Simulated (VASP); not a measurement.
# Ga15TeN15 (a cell with a defect) in VASP: single point with PBE

Aim: the single point of Ga15TeN15 (a cell with a defect) with PBE.

Program: VASP 6.6.1. These are calculated values, not measurements. Logs are shortened: lines on timing, memory, paths and dates and some standing lists are left out, and cuts for length are marked.

## 1. The cell of the first run

The cell holds a defect, 31 atoms: a = 6.437 Å, b = 6.437 Å, c = 10.487 Å, α = 90.00°, β = 90.00°, γ = 120.00°.

## 2. Single point, PBE

Contents of INCAR:

```
ALGO     = Normal         # electronic algorithm
EDIFF    = 1E-6           # SCF threshold, eV
ENCUT    = 520            # plane-wave cutoff, eV
GGA      = PE             # functional
GGA_COMPAT= F            
ISIF     = 2              # what is computed and relaxed
ISMEAR   = -1             # smearing method
LASPH    = T              # aspherical terms in the spheres
LCHARG   = F              # write CHGCAR
LREAL    = Auto         
LWAVE    = F              # write WAVECAR
NBANDS   = 159            # bands
NELECT   = 278.0        
NELM     = 120            # most SCF steps
PREC     = Accurate       # precision mode
SIGMA    = 0.01           # smearing width, eV
```

Contents of KPOINTS:

```
Automatic mesh
0
Gamma
  2 2 2
  0.5 0.5 0.5
```

Contents of POSCAR:

```
Ga15TeN15
1.0
    6.4372426918      0.0000000000      0.0000000000
   -3.2186213459      5.5748157015      0.0000000000
    0.0000000000      0.0000000000     10.4870679887
Ga Te N
15 1 15
Direct
    0.3389104376      0.1679771490      0.2363030884
    0.1464707836      0.3335335312      0.5011735954
    0.3219334086      0.1602456612      0.7501395469
    0.1581077886      0.3321302542      0.9970753811
    0.3313349486      0.6633089653      0.2519794960
    0.1516426033      0.8268815790      0.4995456041
    0.3259957127      0.6618970839      0.7479242245
    0.1591777638      0.8300156847      0.9968844926
    0.8356914284      0.1649026049      0.2500167999
    0.8185597173      0.1599849290      0.7477623471
    0.6643374744      0.3339741030      0.9900008653
    0.8365287652      0.6655318839      0.2513411616
    0.6675563121      0.8343207778      0.4940335792
    0.8210606527      0.6566624679      0.7475826841
    0.6602249080      0.8310042394      1.0012410232
    0.4892026464      0.2565623378      0.4626465122
    0.1665842585      0.3343126521      0.1826646258
    0.3228381319      0.1633390156      0.9410198837
    0.1516125278      0.3287018983      0.6936526036
    0.3272275406      0.6660673189      0.4384944388
    0.1673550332      0.8295140893      0.1826026941
    0.3293749415      0.6654766198      0.9371409277
    0.1546039993      0.8239132331      0.6947015086
    0.8399276934      0.1563807817      0.4313270710
    0.6786098931      0.3378261100      0.1757211092
    0.8271249234      0.1589977138      0.9384775215
    0.6541873525      0.3259025294      0.7124765591
    0.8378829095      0.6733447223      0.4355991017
    0.6633288231      0.8289633156      0.1872221966
    0.8285772696      0.6708128858      0.9383347194
    0.6577168732      0.8274834707      0.6864390404
```

Potentials or basis: VASP PAW PBE potentials, release 64 (Ga_d, Te, N).

On the command line:

```sh
> cat potpaw_PBE.64/Ga_d/POTCAR potpaw_PBE.64/Te/POTCAR potpaw_PBE.64/N/POTCAR > POTCAR
> mpirun -np 1 vasp_std > vasp.out
```

OUTCAR:

```text
EDIFF = 1E-6
   ENCUT = 520
   GGA = PE
   ISIF = 2
   ISMEAR = -1
   LASPH = T
   LREAL = Auto
   NELECT = 278.0
   NELM = 120
   PREC = Accurate

 ion  position               nearest neighbor table
   1  0.339  0.168  0.236-  21 1.97  17 1.97  25 2.00  16 2.52
   2  0.146  0.334  0.501-  24 1.87  20 1.97  19 2.02  16 2.52
   3  0.322  0.160  0.750-  27 1.89  23 1.96  19 1.98  18 2.00  16 3.16
   4  0.158  0.332  0.997-  26 1.95  17 1.95  18 1.95  22 1.96
   5  0.331  0.663  0.252-  20 1.96  29 1.97  17 1.97  21 1.98
   6  0.152  0.827  0.500-  28 1.87  20 1.98  23 2.05  16 2.55
   7  0.326  0.662  0.748-  23 1.94  19 1.94  31 1.96  22 1.98
   8  0.159  0.830  0.997-  30 1.94  21 1.95  18 1.95  22 1.97
   9  0.836  0.165  0.250-  24 1.90  17 1.98  29 1.99  25 2.00
  10  0.819  0.160  0.748-  27 1.88  19 1.94  31 1.96  26 2.00
  11  0.664  0.334  0.990-  25 1.95  30 1.95  26 1.96  18 1.97
  12  0.837  0.666  0.251-  28 1.93  21 1.98  25 1.99  29 1.99
  13  0.668  0.834  0.494-  24 1.91  28 1.95  20 1.98  31 2.02
  14  0.821  0.657  0.748-  27 1.88  23 1.94  31 1.97  30 2.00
  15  0.660  0.831  0.001-  26 1.94  30 1.95  29 1.95  22 1.96
  16  0.489  0.257  0.463-  28 2.51   1 2.52   2 2.52   6 2.55  24 2.66   3 3.16
  17  0.167  0.334  0.183-   4 1.95   1 1.97   5 1.97   9 1.98
  18  0.323  0.163  0.941-   8 1.95   4 1.95  11 1.97   3 2.00
  19  0.152  0.329  0.694-  10 1.94   7 1.94   3 1.98   2 2.02
  20  0.327  0.666  0.438-   5 1.96   2 1.97   6 1.98  13 1.98
  21  0.167  0.830  0.183-   8 1.95   1 1.97   5 1.98  12 1.98
  22  0.329  0.665  0.937-   4 1.96  15 1.96   8 1.97   7 1.98
  23  0.155  0.824  0.695-  14 1.94   7 1.94   3 1.96   6 2.05
  24  0.840  0.156  0.431-   2 1.87   9 1.90  13 1.91  16 2.66
  25  0.679  0.338  0.176-  11 1.95  12 1.99   1 2.00   9 2.00
  26  0.827  0.159  0.938-  15 1.94   4 1.95  11 1.96  10 2.00
  27  0.654  0.326  0.712-  10 1.88  14 1.88   3 1.89
  28  0.838  0.673  0.436-   6 1.87  12 1.93  13 1.95  16 2.51
  29  0.663  0.829  0.187-  15 1.95   5 1.97   9 1.99  12 1.99
  30  0.829  0.671  0.938-   8 1.94  15 1.95  11 1.95  14 2.00
  31  0.658  0.827  0.686-   7 1.96  10 1.96  14 1.97  13 2.02

  LATTYP: Found a hexagonal cell.
 ALAT       =     6.4372426918
 C/A-ratio  =     1.6291242215

  Lattice vectors:

 A1 = (   6.4372426918,   0.0000000000,   0.0000000000)
 A2 = (  -3.2186213459,   5.5748157015,   0.0000000000)
 A3 = (   0.0000000000,   0.0000000000,  10.4870679887)

Analysis of symmetry for initial positions (statically):
=====================================================================
[... 174 lines left out ...]
   NFREE  =      0    steps in history (QN), initial steepest desc. (CG)
   ISIF   =      2    stress and relaxation
   ISYM   =      2    0-nonsym 1-usesym 2-fastsym
   POTIM  = 0.5000    time-step for ionic-motion
   TEBEG  =    0.0;   TEEND  =   0.0 temperature during run
   PSTRESS=    0.0 pullay stress
   NELECT =     278.0000    total number of electrons
   NUPDOWN=      -1.0000    fix difference up-down
   EMIN   =  10.00;   EMAX   =-10.00  energy-range for DOS
   EFERMI =   0.00;   METHOD = LEGACY
   ISMEAR =    -1;   SIGMA  =   0.01  broadening in eV -4-tet -1-fermi 0-gaus
   EFERMI_NEDOS =   21; number of points for ismear=-14 and -15
   IALGO  =     38    algorithm
   IMIX   =      4    mixing-type and parameters
     AMIX     =   0.40;   BMIX     =  1.00
     AMIX_MAG =   1.60;   BMIX_MAG =  1.00
  volume/ion in A,a.u.               =      12.14        81.93
  Fermi-wavevector in a.u.,A,eV,Ry     =   1.479886  2.796579 29.797611  2.190063
  Thomas-Fermi vector in A             =   2.593988
   LORBIT       =      0    0 simple, 1 ext, 2 COOP (PROOUT), +10 PAW based schemes
   GGA     = PE    functional components
   LHFCALC =     F    Hartree Fock is set to
   AEXX    =    0.0000 exact exchange contribution
   IVDW    =     0    specifies the selected vdW correction
   LEPSILON=     F    determine dielectric tensor
   LRPA    =     F    only Hartree local field effects (RPA)
 non-spin polarized calculation
  energy-cutoff  :      520.00
  volume of cell :      376.34
 maximum number of plane-waves:     10144
   NGX = 23   NGY = 23   NGZ = 39

 number of electron     277.9999989 magnetization

 Free energy of the ion-electron system (eV)
  ---------------------------------------------------
  ext. energy  EPLUGINS =         0.00000000
  ---------------------------------------------------
  free energy    TOTEN  =      -167.37976772 eV

  energy without entropy =     -167.37976772  energy(sigma->0) =     -167.37976772

 E-fermi :   7.7116     XC(G=0): -11.5489

 val. band max:        7.4494106088   @ k =   0.2500  -0.2500   0.2500
 cond. band min:       8.4548832604   @ k =  -0.2500   0.0000   0.2500
 fundamental gap:      1.0054726516
 Fermi energy:         7.7115765101

 k-point     1 :       0.2500    0.2500    0.2500
  band No.  band energies     occupation
      1     -10.2968      2.00000
      2     -10.0547      2.00000
      3     -10.0181      2.00000
      4      -9.9795      2.00000
      5      -9.8762      2.00000
      6      -9.8496      2.00000
[... 1837 lines left out ...]
    150      10.5488      0.00000
    151      10.6971      0.00000
 [bands above 151 left out]

------------------------ aborting loop because EDIFF is reached ----------------------------------------

  FORCE on cell =-STRESS in cart. coord.  units (eV):
  Direction    XX          YY          ZZ          XY          YZ          ZX
  --------------------------------------------------------------------------------------
  -------------------------------------------------------------------------------------
  Total       33.6230638     34.9454038     37.1015545     -0.7111891     -1.5681417     -3.0032785
  in kB      143.1407824    148.7702745    157.9494826     -3.0276887     -6.6759244    -12.7856175
  external PRESSURE =     149.9535132 kB  Pullay stress =       0.0000000 kB

 VOLUME and BASIS-vectors are now :
 -----------------------------------------------------------------------------
  energy-cutoff  :      520.00
  volume of cell :      376.34
      direct lattice vectors                 reciprocal lattice vectors
     6.437242692  0.000000000  0.000000000     0.155346015  0.089689064  0.000000000
    -3.218621346  5.574815702  0.000000000     0.000000000  0.179378127  0.000000000
     0.000000000  0.000000000 10.487067989     0.000000000  0.000000000  0.095355537

 POSITION                                       TOTAL-FORCE (eV/Angst)
 -----------------------------------------------------------------------------------
      1.64099      0.93644      2.47813        -0.011121      0.034355     -0.099472
     -0.13065      1.85939      5.25584        -0.108711      0.066196      0.095723
      1.55659      0.89334      7.86676        -0.005835      0.079016      0.027154
     -0.05122      1.85156     10.45640         0.055157     -0.059149      0.066002
     -0.00206      3.69783      2.64253        -0.036432      0.041216      0.021733
     -1.68526      4.60971      5.23877         0.235516     -0.062120      0.199421
[... 23 lines left out ...]
      3.17466      3.73966      9.84038        -0.022094      0.020305     -0.081529
      1.57053      4.61307      7.19873         0.010105     -0.021976     -0.092930
 -----------------------------------------------------------------------------------
    total drift:                               -0.002674     -0.010045      0.008090

  FREE ENERGIE OF THE ION-ELECTRON SYSTEM (eV)
  ---------------------------------------------------
  free  energy   TOTEN  =      -167.3797677232 eV

  energy  without entropy=     -167.3797677232  energy(sigma->0) =     -167.37976772
```

OSZICAR:

```text
N       E                     dE             d eps       ncg     rms          rms(c)
DAV:   1     0.490744761734E+04    0.49074E+04   -0.10644E+05  3997   0.319E+03
DAV:   2     0.114770127469E+04   -0.37597E+04   -0.35937E+04  3816   0.948E+02
[... 11 lines left out ...]
DAV:  14    -0.167379766687E+03   -0.45372E-03   -0.43670E-03  5528   0.354E-01    0.152E-01
DAV:  15    -0.167379761940E+03    0.47474E-05   -0.60578E-04  4840   0.284E-01    0.918E-02
DAV:  16    -0.167379757549E+03    0.43913E-05   -0.25445E-04  6024   0.143E-01    0.193E-02
DAV:  17    -0.167379765151E+03   -0.76028E-05   -0.93163E-05  4856   0.803E-02    0.178E-02
DAV:  18    -0.167379767322E+03   -0.21701E-05   -0.24180E-05  4600   0.477E-02    0.999E-03
DAV:  19    -0.167379767723E+03   -0.40160E-06   -0.80898E-06  3664   0.413E-02
   1 F= -.16737977E+03 E0= -.16737977E+03  d E =-.248522E-12
```

Wall time 61 min (1 thread of Intel Xeon 8259CL, shared host); peak memory 0.74 GiB.

What came out:

| Quantity | Value |
| --- | --- |
| Free energy | -167.3798 eV |
| Largest force | 0.836 eV/Å |

Forces in eV/Å, atoms in the order of the input:
```
Ga  -0.011  0.034 -0.099
Ga  -0.109  0.066  0.096
Ga  -0.006  0.079  0.027
Ga   0.055 -0.059  0.066
Ga  -0.036  0.041  0.022
Ga   0.236 -0.062  0.199
Ga  -0.032  0.025  0.059
Ga   0.033 -0.015  0.048
Ga  -0.061  0.020  0.085
Ga  -0.051  0.048  0.097
Ga   0.071 -0.029  0.032
Ga  -0.066  0.038  0.149
Ga   0.108 -0.026  0.023
Ga  -0.073 -0.028  0.048
Ga   0.092 -0.014  0.057
Te   0.019 -0.713  0.412
N    0.001  0.048 -0.073
N   -0.008 -0.028 -0.083
N    0.010 -0.019 -0.032
N   -0.223  0.059 -0.063
N    0.011  0.010  0.037
N   -0.047 -0.001 -0.100
N   -0.069 -0.023 -0.237
N    0.292 -0.098 -0.149
N   -0.010 -0.044 -0.063
N    0.040 -0.014 -0.068
N   -0.048  0.052  0.201
N   -0.070  0.683 -0.477
N   -0.037 -0.027 -0.038
N   -0.022  0.020 -0.082
N    0.010 -0.022 -0.093
```

Caveat: the k points lie up to 0.56 Å⁻¹ apart; the cell carries a net charge on a neutralising background, which shifts energy and pressure; the cell is charged against a uniform background, so pressure and absolute levels hang on convention; spin-orbit coupling is left out, which moves the levels of the heavy elements.
